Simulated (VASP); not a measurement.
# TiB (I-4m2) in VASP: single point with PBEsol

Aim: the single point of TiB with PBEsol.

Everything below comes from runs of VASP 6.6.1. Logs are shortened: lines on timing, memory, paths and dates and some standing lists are left out, and cuts for length are marked.

**1. The cell of the first run**

The structure is tetragonal, space group I-4m2 (No. 119). Conventional cell: a = 2.882 Å, b = 2.882 Å, c = 4.265 Å, α = 90.00°, β = 90.00°, γ = 90.00°. Ti (site symmetry -4m2) has 4 B at 1.79 Å within 2.4 Å. B (site symmetry -4m2) has 4 Ti at 1.79 Å within 2.4 Å.

**2. Single point, PBEsol (strain -0.030 along x and y, +0.015 along z)**

The input, INCAR:

```
  PREC = Accurate
  ENCUT = 500
  EDIFF = 1E-6
  ISMEAR = 0
  SIGMA = 0.15
  LREAL = False
  LASPH = True
  NELM = 120
  ALGO = Normal
  ISIF = 2
  LWAVE = False
  LCHARG = True
  GGA = PS
  LELF = True
  LVHAR = True
  NBANDS = 14
  GGA_COMPAT = False
```

The input, KPOINTS:

```
Automatic mesh
0
Gamma
  20 20 20
```

The input, POSCAR:

```
TiB
1.0
    0.0000000000      2.0379700000      2.1325150000
    2.0379700000      0.0000000000      2.1325150000
    2.0379700000      2.0379700000      0.0000000000
Ti B
1 1
Direct
    0.7500000000      0.7500000000      0.7500000000
    0.0000000000      0.0000000000      0.0000000000
```

Potentials or basis: VASP PAW PBE potentials, release 64 (Ti_sv, B).

The run is started by

```sh
$ cat potpaw_PBE.64/Ti_sv/POTCAR potpaw_PBE.64/B/POTCAR > POTCAR
$ mpirun -np 1 vasp_std > vasp.out
```

OUTCAR:

```text
PREC = Accurate
   ENCUT = 500
   EDIFF = 1E-6
   ISMEAR = 0
   LREAL = False
   LASPH = True
   NELM = 120
   ISIF = 2
   GGA = PS

 ion  position               nearest neighbor table
   1  0.750  0.750  0.750-   2 1.79   2 1.79   2 1.79   2 1.79
   2  0.000  0.000  0.000-   1 1.79   1 1.79   1 1.79   1 1.79

  LATTYP: Found a body centered tetragonal cell.
 ALAT       =     2.8821248137
 C/A-ratio  =     1.4798214081

  Lattice vectors:

 A1 = (  -2.0379700000,   0.0000000000,   2.1325150000)
 A2 = (   2.0379700000,   0.0000000000,   2.1325150000)
 A3 = (   0.0000000000,   2.0379700000,  -2.1325150000)

Analysis of symmetry for initial positions (statically):
=====================================================================
 Subroutine PRICEL returns:
 Original cell was already a primitive cell.

 Routine SETGRP: Setting up the symmetry group for a
 body centered tetragonal supercell.

 Subroutine GETGRP returns: Found  8 space group operations
 (whereof  8 operations were pure point group operations)
 out of a pool of 16 trial point group operations.

The static configuration has the point symmetry D_2d.

Analysis of symmetry for dynamics (positions and initial velocities):
=====================================================================
 Subroutine PRICEL returns:
 Original cell was already a primitive cell.

 Routine SETGRP: Setting up the symmetry group for a
 body centered tetragonal supercell.

 Subroutine GETGRP returns: Found  8 space group operations
 (whereof  8 operations were pure point group operations)
 out of a pool of 16 trial point group operations.

The dynamic configuration has the point symmetry D_2d.

 Subroutine INISYM returns: Found  8 space group operations
 (whereof  8 operations are pure point group operations),
 and found     1 'primitive' translations

----------------------------------------------------------------------------------------

                                     Primitive cell

  volume of cell :      17.7140

  direct lattice vectors                    reciprocal lattice vectors
     0.000000000  2.037970000  2.132515000    -0.245342179  0.245342179  0.234464939
     2.037970000  0.000000000  2.132515000     0.245342179 -0.245342179  0.234464939
     2.037970000  2.037970000  0.000000000     0.245342179  0.245342179 -0.234464939

  length of vectors
     2.949735911  2.949735911  2.882124814     0.418759331  0.418759331  0.418759331

  position of ions in fractional coordinates (direct lattice)
     0.750000000  0.750000000  0.750000000
     0.000000000  0.000000000  0.000000000

  ion indices of the primitive-cell ions
   primitive index   ion index
                 1           1
                 2           2

----------------------------------------------------------------------------------------

 KPOINTS: Automatic mesh

Automatic generation of k-mesh.
 Grid dimensions read from file:
 generate k-points for:   20   20   20

 Generating k-lattice:

  Cartesian coordinates                     Fractional coordinates (reciprocal lattice)
    -0.012267109  0.012267109  0.011723247     0.050000000 -0.000000000  0.000000000
     0.012267109 -0.012267109  0.011723247    -0.000000000  0.050000000  0.000000000
     0.012267109  0.012267109 -0.011723247     0.000000000  0.000000000  0.050000000

  Length of vectors
     0.020937967  0.020937967  0.020937967

  Shift w.r.t. Gamma in fractional coordinates (k-lattice)
     0.000000000  0.000000000  0.000000000

 Subroutine IBZKPT returns following result:
 ===========================================

 Found    641 irreducible k-points:

 Following reciprocal coordinates:
            Coordinates               Weight
  0.000000  0.000000  0.000000      1.000000
  0.050000  0.000000  0.000000      8.000000
  0.100000  0.000000  0.000000      8.000000
  0.150000  0.000000  0.000000      8.000000
  0.200000  0.000000  0.000000      8.000000
  0.250000  0.000000  0.000000      8.000000
[... 16 lines left out ...]
 -0.400000  0.050000  0.000000      8.000000
 -0.350000  0.050000  0.000000      8.000000
 [... further k-points ...]
   k-points           NKPTS =    641   k-points in BZ     NKDIM =    641   number of bands    NBANDS=     14
   number of dos      NEDOS =    301   number of ions     NIONS =      2
   total plane-waves  NPLWV =  13824
   dimension x,y,z NGX =    24 NGY =   24 NGZ =   24
   dimension x,y,z NGXF=    48 NGYF=   48 NGZF=   48
   ions per type =               1   1
   NGX,Y,Z   is equivalent  to a cutoff of  13.53, 13.53, 13.84 a.u.
   NGXF,Y,Z  is equivalent  to a cutoff of  27.05, 27.05, 27.69 a.u.
 SYSTEM =  unknown system
   PREC   = accura    normal or accurate (medium, high low for compatibility)
   ISTART =      0    job   : 0-new  1-cont  2-samecut
   ICHARG =      2    charge: 1-file 2-atom 10-const
   ISPIN  =      1    spin polarized calculation?
   LNONCOLLINEAR =      F non collinear calculations
   LSORBIT =      F    spin-orbit coupling
   LASPH  =      T    aspherical Exc in radial PAW
   ENCUT  =  500.0 eV  36.75 Ry    6.06 a.u.   5.38  5.38  5.25*2*pi/ulx,y,z
   NELM   =    120;   NELMIN=  2; NELMDL= -5     # of ELM steps
   EDIFF  = 0.1E-05   stopping-criterion for ELM
   LREAL  =      F    real-space projection
   EDIFFG = 0.1E-04   stopping-criterion for IOM
   NSW    =      0    number of steps for IOM
   IBRION =     -1    ionic relax: 0-MD 1-quasi-New 2-CG
   NFREE  =      0    steps in history (QN), initial steepest desc. (CG)
   ISIF   =      2    stress and relaxation
   ISYM   =      2    0-nonsym 1-usesym 2-fastsym
   POTIM  = 0.5000    time-step for ionic-motion
   TEBEG  =    0.0;   TEEND  =   0.0 temperature during run
   PSTRESS=    0.0 pullay stress
   NELECT =      15.0000    total number of electrons
   NUPDOWN=      -1.0000    fix difference up-down
   EMIN   =  10.00;   EMAX   =-10.00  energy-range for DOS
   EFERMI =   0.00;   METHOD = LEGACY
   ISMEAR =     0;   SIGMA  =   0.15  broadening in eV -4-tet -1-fermi 0-gaus
   EFERMI_NEDOS =   21; number of points for ismear=-14 and -15
   IALGO  =     38    algorithm
   IMIX   =      4    mixing-type and parameters
     AMIX     =   0.40;   BMIX     =  1.00
     AMIX_MAG =   1.60;   BMIX_MAG =  1.00
  volume/ion in A,a.u.               =       8.86        59.77
  Fermi-wavevector in a.u.,A,eV,Ry     =   1.548814  2.926835 32.638008  2.398826
  Thomas-Fermi vector in A             =   2.653711
   LORBIT       =      0    0 simple, 1 ext, 2 COOP (PROOUT), +10 PAW based schemes
   GGA     = PS    functional components
   LHFCALC =     F    Hartree Fock is set to
   AEXX    =    0.0000 exact exchange contribution
   IVDW    =     0    specifies the selected vdW correction
   LEPSILON=     F    determine dielectric tensor
   LRPA    =     F    only Hartree local field effects (RPA)
 non-spin polarized calculation
 Gauss-broadening in eV      SIGMA  =   0.15
  energy-cutoff  :      500.00
  volume of cell :       17.71
 maximum number of plane-waves:       463
 NGX is ok and might be reduce to    24

 number of electron      14.9999998 magnetization

 Free energy of the ion-electron system (eV)
  ---------------------------------------------------
  ext. energy  EPLUGINS =         0.00000000
  ---------------------------------------------------
  free energy    TOTEN  =       -10.48260817 eV

  energy without entropy =      -10.47406825  energy(sigma->0) =      -10.47833821

 E-fermi :   9.7337     XC(G=0): -13.1459

 val. band max:        9.7316111705   @ k =   0.4000   0.3000   0.1000
 cond. band min:       9.7359815146   @ k =  -0.2000   0.4500   0.3000
 fundamental gap:      0.0043703442
 Fermi energy:         9.7336927761

 k-point     1 :       0.0000    0.0000    0.0000
  band No.  band energies     occupation
      1     -44.8284      2.00000
      2     -21.0269      2.00000
      3     -20.9664      2.00000
      4     -20.9664      2.00000
      5       0.6214      2.00000
      6       7.5655      2.00000
      7       7.7372      2.00000
      8       7.7372      2.00000
      9      12.7691      0.00000
     10      13.3572      0.00000
     11      22.3554      0.00000
     12      22.4683      0.00000
     13      23.1641      0.00000
     14      23.1641      0.00000

 k-point     2 :       0.0500    0.0000    0.0000
  band No.  band energies     occupation
      1     -44.8249      2.00000
      2     -21.0382      2.00000
      3     -20.9830      2.00000
      4     -20.9692      2.00000
      5       0.6969      2.00000
      6       7.5748      2.00000
      7       7.7308      2.00000
      8       7.7732      2.00000
      9      12.7413      0.00000
     10      13.3178      0.00000
     11      22.2896      0.00000
     12      22.6082      0.00000
     13      23.0861      0.00000
     14      23.1821      0.00000

 k-point     3 :       0.1000    0.0000    0.0000
  band No.  band energies     occupation
      1     -44.8148      2.00000
      2     -21.0885      2.00000
      3     -21.0131      2.00000
      4     -20.9772      2.00000
      5       0.9186      2.00000
      6       7.5441      2.00000
      7       7.7691      2.00000
      8       7.8756      2.00000
      9      12.6741      0.00000
     10      13.2150      0.00000
     11      22.0573      0.00000
     12      22.8170      0.00000
     13      23.0782      0.00000
     14      23.2072      0.00000

 k-point     4 :       0.1500    0.0000    0.0000
  band No.  band energies     occupation
      1     -44.7991      2.00000
      2     -21.1878      2.00000
      3     -21.0377      2.00000
      4     -20.9896      2.00000
      5       1.2725      2.00000
      6       7.4407      2.00000
      7       7.8812      2.00000
      8       8.0283      2.00000
      9      12.6110      0.00000
     10      13.0902      0.00000
     11      21.4964      0.00000
     12      22.8289      0.00000
     13      23.1678      0.00000
     14      23.4891      0.00000

 k-point     5 :       0.2000    0.0000    0.0000
  band No.  band energies     occupation
      1     -44.7793      2.00000
      2     -21.3172      2.00000
      3     -21.0624      2.00000
      4     -21.0051      2.00000
      5       1.7342      2.00000
      6       7.3114      2.00000
      7       8.0136      2.00000
      8       8.2047      2.00000
      9      12.6081      0.00000
     10      12.9979      0.00000
     11      20.6812      0.00000
[... 276 lines left out ...]
 k-point    22 :      -0.4500    0.0500    0.0000
  band No.  band energies     occupation
      1     -44.6849      2.00000
      2     -21.8923      2.00000
      3     -21.1844      2.00000
      4     -21.0772      2.00000
      5       4.1252      2.00000
      6       7.2593      2.00000
      7       8.1475      2.00000
      8       8.6695      2.00000
      9      13.8083      0.00000
     10      14.2061      0.00000
     11      16.0123      0.00000
     12      20.0426      0.00000
     13      20.4390      0.00000
     14      22.4341      0.00000

 k-point    23 :      -0.4000    0.0500    0.0000
  band No.  band energies     occupation
      1     -44.6925      2.00000
      2     -21.8459      2.00000
      3     -21.1795      2.00000
      4     -21.0671      2.00000
      5       3.9298      2.00000
      6       7.1692      2.00000
      7       8.1612      2.00000
      8       8.6586      2.00000
      9      13.5016      0.00000
     10      14.0669      0.00000
     11      16.5112      0.00000
     12      20.3067      0.00000
     13      20.9100      0.00000
     14      22.5547      0.00000

 k-point    24 :      -0.3500    0.0500    0.0000
  band No.  band energies     occupation
      1     -44.7063      2.00000
      2     -21.7621      2.00000
      3     -21.1670      2.00000
      4     -21.0530      2.00000
      5       3.5689      2.00000
      6       7.0769      2.00000
      7       8.1902      2.00000
      8       8.6291      2.00000
      9      13.1592      0.00000
     10      13.7548      0.00000
     11      17.3192      0.00000
     12      20.8209      0.00000
     13      21.5311      0.00000
     14      22.8194      0.00000

 [... further k-points ...]

------------------------ aborting loop because EDIFF is reached ----------------------------------------

  FORCE on cell =-STRESS in cart. coord.  units (eV):
  Direction    XX          YY          ZZ          XY          YZ          ZX
  --------------------------------------------------------------------------------------
  -------------------------------------------------------------------------------------
  Total       14.2738375     14.2738375     15.4084718      0.0000000      0.0000000      0.0000000
  in kB     1291.0220748   1291.0220748   1393.6460432      0.0000000      0.0000000      0.0000000
  external PRESSURE =    1325.2300643 kB  Pullay stress =       0.0000000 kB

 VOLUME and BASIS-vectors are now :
 -----------------------------------------------------------------------------
  energy-cutoff  :      500.00
  volume of cell :       17.71
      direct lattice vectors                 reciprocal lattice vectors
     0.000000000  2.037970000  2.132515000    -0.245342179  0.245342179  0.234464939
     2.037970000  0.000000000  2.132515000     0.245342179 -0.245342179  0.234464939
     2.037970000  2.037970000  0.000000000     0.245342179  0.245342179 -0.234464939

 POSITION                                       TOTAL-FORCE (eV/Angst)
 -----------------------------------------------------------------------------------
      3.05696      3.05696      3.19877        -0.000000     -0.000000     -0.000000
      0.00000      0.00000      0.00000         0.000000      0.000000      0.000000
 -----------------------------------------------------------------------------------
    total drift:                               -0.000001     -0.000001      0.000003

  FREE ENERGIE OF THE ION-ELECTRON SYSTEM (eV)
  ---------------------------------------------------
  free  energy   TOTEN  =       -10.4826081726 eV

  energy  without entropy=      -10.4740682455  energy(sigma->0) =      -10.47833821
```

Wall time 86 s (1 thread of Intel Xeon (Emerald Rapids), shared host); peak memory 0.28 GiB.

Results:

| Quantity | Value |
| --- | --- |
| Free energy | -10.4826 eV |
| Pressure | 132.5 GPa |
| Band gap on the k mesh | zero (an odd number of electrons rules out a gap without spin polarisation) |

Levels at points of the mesh, in eV from the Fermi level:
```tsv
k point	band 5	band 6	band 7	band 8	band 9	band 10	band 11	band 12
(0.00, 0.00, 0.00)	-9.11	-2.17	-2.00	-2.00	3.04	3.62	12.62	12.73
(0.50, 0.00, 0.00)	-5.63	-2.43	-1.56	-1.11	4.23	4.39	6.28	10.37
(0.50, 0.50, 0.00)	-4.98	-4.15	0.71	2.20	2.20	4.96	6.41	6.41
(0.50, 0.00, 0.50)	-5.00	-4.26	1.42	1.79	2.11	4.83	6.19	6.59
```

Caveat: the cell differs from its parent crystal (strain -0.030 along x and y, +0.015 along z); the stress differs along the axes, from 129 to 139 GPa; the PAW data sets were made with another functional, which shifts forces and pressure a little; an odd number of electrons without spin polarisation forces a metal; a magnetic or distorted state may lie lower.
